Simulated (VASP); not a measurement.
# MnO (Fm-3m) in VASP: a series of runs

The runs below take MnO through single point, with PBE.

Everything below comes from runs of VASP 6.6.1. Logs are shortened: lines on timing, memory, paths and dates and some standing lists are left out, and cuts for length are marked.

### 1 The cell of the first run

Symmetry: Fm-3m, No. 225, cubic system. The conventional cell has a = 4.446 Å, b = 4.446 Å, c = 4.446 Å, α = 90.00°, β = 90.00°, γ = 90.00°. Within 2.9 Å of Mn (site symmetry m-3m) lie 6 O at 2.22 Å. O (site symmetry m-3m) has 6 Mn at 2.22 Å within 2.9 Å.

### 2 Single point, PBE

Contents of INCAR:

```
PREC     = Accurate       # precision mode
ENCUT    = 600            # plane-wave cutoff, eV
EDIFF    = 1E-6           # SCF threshold, eV
ISMEAR   = 0              # smearing method
SIGMA    = 0.05           # smearing width, eV
LREAL    = F              # projectors in reciprocal space
LASPH    = T              # aspherical terms in the spheres
NELM     = 120            # most SCF steps
ALGO     = Normal         # electronic algorithm
ISIF     = 2              # what is computed and relaxed
LWAVE    = F              # write WAVECAR
LCHARG   = F              # write CHGCAR
GGA      = PE             # functional
NBANDS   = 16             # bands
GGA_COMPAT= F
```

Contents of KPOINTS:

```
regular mesh
0
Gamma
  4 4 4
```

Contents of POSCAR:

```
MnO
1.0
    0.0000000000      2.2229500000      2.2229500000
    2.2229500000      0.0000000000      2.2229500000
    2.2229500000      2.2229500000      0.0000000000
Mn O
1 1
Direct
    0.0000000000      0.0000000000      0.0000000000
    0.5000000000      0.5000000000      0.5000000000
```

Potentials or basis: VASP PAW PBE potentials, release 64 (Mn_pv, O).

Command:

```console
$ cat potpaw_PBE.64/Mn_pv/POTCAR potpaw_PBE.64/O/POTCAR > POTCAR
$ mpirun -np 1 vasp_std > vasp.out
```

OUTCAR:

```text
PREC = Accurate
   ENCUT = 600
   EDIFF = 1E-6
   ISMEAR = 0
   LREAL = F
   LASPH = T
   NELM = 120
   ISIF = 2
   GGA = PE

 ion  position               nearest neighbor table
   1  0.000  0.000  0.000-   2 2.22   2 2.22   2 2.22   2 2.22   2 2.22   2 2.22
   2  0.500  0.500  0.500-   1 2.22   1 2.22   1 2.22   1 2.22   1 2.22   1 2.22

  LATTYP: Found a face centered cubic cell.
 ALAT       =     4.4459000000

  Lattice vectors:

 A1 = (   0.0000000000,   2.2229500000,   2.2229500000)
 A2 = (   2.2229500000,   0.0000000000,   2.2229500000)
 A3 = (   2.2229500000,   2.2229500000,   0.0000000000)

Analysis of symmetry for initial positions (statically):
=====================================================================
 Subroutine PRICEL returns:
 Original cell was already a primitive cell.

 Routine SETGRP: Setting up the symmetry group for a
 face centered cubic supercell.

 Subroutine GETGRP returns: Found 48 space group operations
 (whereof 48 operations were pure point group operations)
 out of a pool of 48 trial point group operations.

The static configuration has the point symmetry O_h .

Analysis of symmetry for dynamics (positions and initial velocities):
=====================================================================
 Subroutine PRICEL returns:
 Original cell was already a primitive cell.

 Routine SETGRP: Setting up the symmetry group for a
 face centered cubic supercell.

 Subroutine GETGRP returns: Found 48 space group operations
 (whereof 48 operations were pure point group operations)
 out of a pool of 48 trial point group operations.

The dynamic configuration has the point symmetry O_h .

 Subroutine INISYM returns: Found 48 space group operations
 (whereof 48 operations are pure point group operations),
 and found     1 'primitive' translations

----------------------------------------------------------------------------------------

                                     Primitive cell

  volume of cell :      21.9694

  direct lattice vectors                    reciprocal lattice vectors
     0.000000000  2.222950000  2.222950000    -0.224926337  0.224926337  0.224926337
     2.222950000  0.000000000  2.222950000     0.224926337 -0.224926337  0.224926337
     2.222950000  2.222950000  0.000000000     0.224926337  0.224926337 -0.224926337

  length of vectors
     3.143726038  3.143726038  3.143726038     0.389583843  0.389583843  0.389583843

  position of ions in fractional coordinates (direct lattice)
     0.000000000  0.000000000  0.000000000
     0.500000000  0.500000000  0.500000000

  ion indices of the primitive-cell ions
   primitive index   ion index
                 1           1
                 2           2

----------------------------------------------------------------------------------------

 KPOINTS: regular mesh

Automatic generation of k-mesh.
 Grid dimensions read from file:
 generate k-points for:    4    4    4

 Generating k-lattice:

  Cartesian coordinates                     Fractional coordinates (reciprocal lattice)
    -0.056231584  0.056231584  0.056231584     0.250000000  0.000000000  0.000000000
     0.056231584 -0.056231584  0.056231584     0.000000000  0.250000000  0.000000000
     0.056231584  0.056231584 -0.056231584     0.000000000  0.000000000  0.250000000

  Length of vectors
     0.097395961  0.097395961  0.097395961

  Shift w.r.t. Gamma in fractional coordinates (k-lattice)
     0.000000000  0.000000000  0.000000000

 Subroutine IBZKPT returns following result:
 ===========================================

 Found      8 irreducible k-points:

 Following reciprocal coordinates:
            Coordinates               Weight
  0.000000  0.000000  0.000000      1.000000
  0.250000  0.000000  0.000000      8.000000
  0.500000  0.000000  0.000000      4.000000
  0.250000  0.250000  0.000000      6.000000
  0.500000  0.250000  0.000000     24.000000
 -0.250000  0.250000  0.000000     12.000000
  0.500000  0.500000  0.000000      3.000000
 -0.250000  0.500000  0.250000      6.000000
   k-points           NKPTS =      8   k-points in BZ     NKDIM =      8   number of bands    NBANDS=     16
   number of dos      NEDOS =    301   number of ions     NIONS =      2
   total plane-waves  NPLWV =  21952
   dimension x,y,z NGX =    28 NGY =   28 NGZ =   28
   dimension x,y,z NGXF=    56 NGYF=   56 NGZF=   56
   ions per type =               1   1
   NGX,Y,Z   is equivalent  to a cutoff of  14.81, 14.81, 14.81 a.u.
   NGXF,Y,Z  is equivalent  to a cutoff of  29.61, 29.61, 29.61 a.u.
 SYSTEM =  unknown system
   PREC   = accura    normal or accurate (medium, high low for compatibility)
   ISTART =      0    job   : 0-new  1-cont  2-samecut
   ICHARG =      2    charge: 1-file 2-atom 10-const
   ISPIN  =      1    spin polarized calculation?
   LNONCOLLINEAR =      F non collinear calculations
   LSORBIT =      F    spin-orbit coupling
   LASPH  =      T    aspherical Exc in radial PAW
   ENCUT  =  600.0 eV  44.10 Ry    6.64 a.u.   6.28  6.28  6.28*2*pi/ulx,y,z
   NELM   =    120;   NELMIN=  2; NELMDL= -5     # of ELM steps
   EDIFF  = 0.1E-05   stopping-criterion for ELM
   LREAL  =      F    real-space projection
   EDIFFG = 0.1E-04   stopping-criterion for IOM
   NSW    =      0    number of steps for IOM
   IBRION =     -1    ionic relax: 0-MD 1-quasi-New 2-CG
   NFREE  =      0    steps in history (QN), initial steepest desc. (CG)
   ISIF   =      2    stress and relaxation
   ISYM   =      2    0-nonsym 1-usesym 2-fastsym
   POTIM  = 0.5000    time-step for ionic-motion
   TEBEG  =    0.0;   TEEND  =   0.0 temperature during run
   PSTRESS=    0.0 pullay stress
   NELECT =      19.0000    total number of electrons
   NUPDOWN=      -1.0000    fix difference up-down
   EMIN   =  10.00;   EMAX   =-10.00  energy-range for DOS
   EFERMI =   0.00;   METHOD = LEGACY
   ISMEAR =     0;   SIGMA  =   0.05  broadening in eV -4-tet -1-fermi 0-gaus
   EFERMI_NEDOS =   21; number of points for ismear=-14 and -15
   IALGO  =     38    algorithm
   IMIX   =      4    mixing-type and parameters
     AMIX     =   0.40;   BMIX     =  1.00
     AMIX_MAG =   1.60;   BMIX_MAG =  1.00
  volume/ion in A,a.u.               =      10.98        74.13
  Fermi-wavevector in a.u.,A,eV,Ry     =   1.559743  2.947487 33.100223  2.432798
  Thomas-Fermi vector in A             =   2.663057
   LORBIT       =      0    0 simple, 1 ext, 2 COOP (PROOUT), +10 PAW based schemes
   GGA     = PE    functional components
   LHFCALC =     F    Hartree Fock is set to
   AEXX    =    0.0000 exact exchange contribution
   IVDW    =     0    specifies the selected vdW correction
   LEPSILON=     F    determine dielectric tensor
   LRPA    =     F    only Hartree local field effects (RPA)
 non-spin polarized calculation
 Gauss-broadening in eV      SIGMA  =   0.05
  energy-cutoff  :      600.00
  volume of cell :       21.97
 maximum number of plane-waves:       754
 NGX is ok and might be reduce to    28
   NGX = 13   NGY = 13   NGZ = 13

 number of electron      18.9999995 magnetization

 Free energy of the ion-electron system (eV)
  ---------------------------------------------------
  ext. energy  EPLUGINS =         0.00000000
  ---------------------------------------------------
  free energy    TOTEN  =       -14.26808216 eV

  energy without entropy =      -14.25287468  energy(sigma->0) =      -14.26047842

 E-fermi :   7.0644     XC(G=0): -12.0045

 val. band max:        7.0482195665   @ k =   0.5000   0.2500   0.0000
 cond. band min:       7.1145195163   @ k =   0.5000   0.2500   0.0000
 fundamental gap:      0.0662999498
 Fermi energy:         7.0643665795

 k-point     1 :       0.0000    0.0000    0.0000
  band No.  band energies     occupation
      1     -41.0545      2.00000
      2     -41.0544      2.00000
      3     -41.0544      2.00000
      4     -13.1521      2.00000
      5       3.2788      2.00000
      6       3.2788      2.00000
[... 8 lines left out ...]
     15      24.3982      0.00000
     16      24.3982      0.00000

 k-point     2 :       0.2500    0.0000    0.0000
  band No.  band energies     occupation
      1     -41.0891      2.00000
      2     -41.0588      2.00000
      3     -41.0588      2.00000
      4     -12.7243      2.00000
      5       0.9162      2.00000
      6       2.2627      2.00000
[... 8 lines left out ...]
     15      22.1447      0.00000
     16      22.1447      0.00000

 k-point     3 :       0.5000    0.0000    0.0000
  band No.  band energies     occupation
      1     -41.1236      2.00000
      2     -41.0631      2.00000
      3     -41.0631      2.00000
      4     -12.2472      2.00000
      5      -0.6648      2.00000
      6       1.5915      2.00000
[... 8 lines left out ...]
     15      19.9683      0.00000
     16      19.9683      0.00000

 k-point     4 :       0.2500    0.2500    0.0000
  band No.  band energies     occupation
      1     -41.0863      2.00000
      2     -41.0670      2.00000
      3     -41.0670      2.00000
      4     -12.6537      2.00000
      5       0.7108      2.00000
      6       2.6057      2.00000
[... 8 lines left out ...]
     15      19.5345      0.00000
     16      21.8755      0.00000

 k-point     5 :       0.5000    0.2500    0.0000
  band No.  band energies     occupation
      1     -41.1105      2.00000
      2     -41.0808      2.00000
      3     -41.0714      2.00000
      4     -12.2683      2.00000
      5       0.1768      2.00000
      6       1.3742      2.00000
[... 8 lines left out ...]
     15      17.4831      0.00000
     16      20.9378      0.00000

 k-point     6 :      -0.2500    0.2500    0.0000
  band No.  band energies     occupation
      1     -41.1035      2.00000
      2     -41.0824      2.00000
      3     -41.0632      2.00000
      4     -12.3419      2.00000
      5       0.1436      2.00000
      6       1.5439      2.00000
[... 8 lines left out ...]
     15      17.2391      0.00000
     16      21.3444      0.00000

 k-point     7 :       0.5000    0.5000    0.0000
  band No.  band energies     occupation
      1     -41.1161      2.00000
      2     -41.0796      2.00000
      3     -41.0796      2.00000
      4     -12.2841      2.00000
      5       0.3746      2.00000
      6       2.3471      2.00000
[... 8 lines left out ...]
     15      18.6856      0.00000
     16      21.5892      0.00000

 k-point     8 :      -0.2500    0.5000    0.2500
  band No.  band energies     occupation
      1     -41.0978      2.00000
      2     -41.0978      2.00000
      3     -41.0805      2.00000
      4     -12.1978      2.00000
      5       1.0140      2.00000
      6       1.0140      2.00000
[... 8 lines left out ...]
     15      16.1405      0.00000
     16      19.0611      0.00000

------------------------ aborting loop because EDIFF is reached ----------------------------------------

  FORCE on cell =-STRESS in cart. coord.  units (eV):
  Direction    XX          YY          ZZ          XY          YZ          ZX
  --------------------------------------------------------------------------------------
  -------------------------------------------------------------------------------------
  Total       -4.7813461     -4.7813461     -4.7813461     -0.0000000      0.0000000     -0.0000000
  in kB     -348.6917584   -348.6917584   -348.6917584     -0.0000000      0.0000000     -0.0000000
  external PRESSURE =    -348.6917584 kB  Pullay stress =       0.0000000 kB

 VOLUME and BASIS-vectors are now :
 -----------------------------------------------------------------------------
  energy-cutoff  :      600.00
  volume of cell :       21.97
      direct lattice vectors                 reciprocal lattice vectors
     0.000000000  2.222950000  2.222950000    -0.224926337  0.224926337  0.224926337
     2.222950000  0.000000000  2.222950000     0.224926337 -0.224926337  0.224926337
     2.222950000  2.222950000  0.000000000     0.224926337  0.224926337 -0.224926337

 POSITION                                       TOTAL-FORCE (eV/Angst)
 -----------------------------------------------------------------------------------
      0.00000      0.00000      0.00000         0.000000     -0.000000     -0.000000
      2.22295      2.22295      2.22295        -0.000000      0.000000      0.000000
 -----------------------------------------------------------------------------------
    total drift:                                0.000000      0.000000      0.000000

  FREE ENERGIE OF THE ION-ELECTRON SYSTEM (eV)
  ---------------------------------------------------
  free  energy   TOTEN  =       -14.2680821599 eV

  energy  without entropy=      -14.2528746821  energy(sigma->0) =      -14.26047842
```

Run time: 9.6 s. Hardware: 1 thread of Intel Xeon Platinum 8375C at 2.90GHz (Ice Lake), shared host; peak memory 0.15 GiB.

What came out:

```yaml
Free_energy: -14.2681 eV
Pressure: -34.9 GPa
```

Caveat: the k points lie up to 0.61 Å⁻¹ apart; an odd number of electrons without spin polarisation forces a metal; a magnetic or distorted state may lie lower; the run has no spin polarisation; semilocal functionals often make such compounds metallic where correlation or magnetic order opens a gap, which also shifts bond lengths. Spin polarisation is off, so any magnetic state and its effect on volume and gap are missing.

### 3 Single point, PBE

Contents of INCAR:

```
SYSTEM = MnO
ALGO     = Normal         ! electronic algorithm
EDIFF    = 1E-6           ! SCF threshold, eV
ENCUT    = 600            ! plane-wave cutoff, eV
GGA      = PE             ! functional
GGA_COMPAT= .FALSE.      
ISIF     = 2              ! what is computed and relaxed
ISMEAR   = 0              ! smearing method
LASPH    = .TRUE.         ! aspherical terms in the spheres
LCHARG   = .TRUE.         ! write CHGCAR
LELF     = .TRUE.         ! ELF
LREAL    = .FALSE.        ! projectors in reciprocal space
LVHAR    = .TRUE.       
LWAVE    = .FALSE.        ! write WAVECAR
NBANDS   = 16             ! bands
NELM     = 120            ! most SCF steps
PREC     = Accurate       ! precision mode
SIGMA    = 0.05           ! smearing width, eV
```

Contents of KPOINTS:

```
k-points
0
G
  8 8 8
  0 0 0
```

POSCAR is that of step 2.

Potentials or basis: VASP PAW PBE potentials, release 64 (Mn_pv, O).

Command:

```console
$ cat potpaw_PBE.64/Mn_pv/POTCAR potpaw_PBE.64/O/POTCAR > POTCAR
$ mpirun -np 1 vasp_std > vasp.out
```

It took 26 s on 1 thread of Intel Xeon Platinum 8375C at 2.90GHz (Ice Lake), shared host; peak memory 0.16 GiB.

Results (log left out):

```yaml
Free_energy: -14.2401 eV
Pressure: -34.2 GPa
```

Levels at points of the mesh, in eV from the Fermi level:
| k point | band 8 | band 9 | band 10 | band 11 | band 12 | band 13 |
| --- | --- | --- | --- | --- | --- | --- |
| (0.00, 0.00, 0.00) | -1.14 | -1.14 | -1.14 | -0.58 | -0.58 | 0.40 |
| (0.50, 0.00, 0.00) | -0.15 | -0.15 | 0.01 | 1.72 | 1.72 | 4.40 |
| (0.50, 0.50, 0.00) | -2.31 | -0.11 | 0.15 | 0.18 | 0.18 | 6.31 |

Caveat: an odd number of electrons without spin polarisation forces a metal; a magnetic or distorted state may lie lower; the run has no spin polarisation; semilocal functionals often make such compounds metallic where correlation or magnetic order opens a gap, which also shifts bond lengths. Spin polarisation is off, so any magnetic state and its effect on volume and gap are missing.

### 4 Single point, PBE

Contents of INCAR:

```
PREC = Accurate
ENCUT = 600
EDIFF = 1E-6
ISMEAR = 0
SIGMA = 0.05
LREAL = False
LASPH = True
NELM = 120
ALGO = Normal
ISIF = 2
LWAVE = False
LCHARG = False
GGA = PE
NBANDS = 16
GGA_COMPAT = False
```

Contents of KPOINTS:

```
regular mesh
0
Gamma
  8 8 8
```

POSCAR is that of step 3.

Command:

```console
$ cat potpaw_PBE.64/Mn_pv/POTCAR potpaw_PBE.64/O/POTCAR > POTCAR
$ mpirun -np 1 vasp_std > vasp.out
```

Wall time 24 s (1 thread of Intel Xeon Platinum 8375C at 2.90GHz (Ice Lake), shared host); peak memory 0.16 GiB.

Results (log left out):

| Quantity | Value |
| --- | --- |
| Free energy | -14.2401 eV |
| Pressure | -34.2 GPa |

Levels at points of the mesh, in eV from the Fermi level:
```csv
k point,band 8,band 9,band 10,band 11,band 12,band 13
"(0.00, 0.00, 0.00)",-1.14,-1.14,-1.14,-0.58,-0.58,0.40
"(0.50, 0.00, 0.00)",-0.15,-0.15,0.01,1.72,1.72,4.40
"(0.50, 0.50, 0.00)",-2.31,-0.11,0.15,0.18,0.18,6.31
```

Caveat: an odd number of electrons without spin polarisation forces a metal; a magnetic or distorted state may lie lower; the run has no spin polarisation; semilocal functionals often make such compounds metallic where correlation or magnetic order opens a gap, which also shifts bond lengths. With open d or f shells a metallic result of PBE can be an artefact of self-interaction; +U or a hybrid may open a gap.
